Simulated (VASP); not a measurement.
Input of a VASP 6.6.1 run:

File INCAR:

```
PREC = Accurate ; ENCUT = 520
EDIFF = 1E-6 ; ISMEAR = -1
SIGMA = 0.36 ; LREAL = Auto
LASPH = T ; NELM = 100
ALGO = Normal ; ISIF = 2
LWAVE = F ; LCHARG = F
GGA = CA ; NBANDS = 82
```

The input KPOINTS:

```
Automatic mesh
0
Gamma
  2 2 1
```

Contents of POSCAR:

```
Y2AlSi2
1.0
    8.3614690000      0.0000000000      0.0000000000
    0.0000000000      5.9335460000      0.0000000000
    0.0000000000      0.0000000000      8.9426430000
Y Al Si
8 4 8
Direct
    0.2190643773     -0.0141567960      0.2408572052
   -0.0434732222      0.5856194593      0.2271028822
    0.7139415335     -0.0398581219      0.2306924250
    0.5560147386      0.4516523509      0.2009808510
    0.5140005901      0.5050605490      0.8041246866
    0.2614492740      0.0318359376      0.7513103229
   -0.0151289205      0.5733670894      0.7813461859
    0.7378966543      0.0736490456      0.7176513700
    0.0691864073      0.0240328465      0.0005367541
    0.5213677166     -0.1629716867      0.0270166214
    0.2528144277      0.6639200235      0.5500834597
    0.7674249585      0.5843217530      0.4778900377
    0.2839931596      0.2839111722      0.0013754323
    0.0433895049      0.2354915593      0.4461656358
    0.7996082985      0.2672263769      0.0319815965
    0.5355877059      0.3028206068      0.4949096145
    0.5091569436      0.8490201306      0.5173973735
    0.2543332996      0.7090363840     -0.0242993039
    0.0141482316      0.8701879112      0.4775322016
    0.7549032353      0.6242809949     -0.0242657568
```

Potentials or basis: VASP PAW LDA potentials, release 64 (Y_sv, Al, Si).

Command:

```bash
$ cat potpaw_LDA.64/Y_sv/POTCAR potpaw_LDA.64/Al/POTCAR potpaw_LDA.64/Si/POTCAR > POTCAR
$ mpirun -np 1 vasp_std > vasp.out
```

(1) Predict the band gap on the k mesh.

(2) Predict the pressure.

Results:

(1) 0.10 eV (least direct gap 0.19 eV).

(2) 2.2 GPa.

Caveat: the k points lie up to 0.70 Å⁻¹ apart; so wide a smearing shifts energies and pressures; forces of over 1 eV/Å act on the atoms, so gaps and moduli don't describe the material at rest.

The LDA single point behind this (20 atoms in its input) took 3.4 min of wall time on one MPI rank of Intel Xeon 6975P-C (Granite Rapids). The host was shared with other jobs.
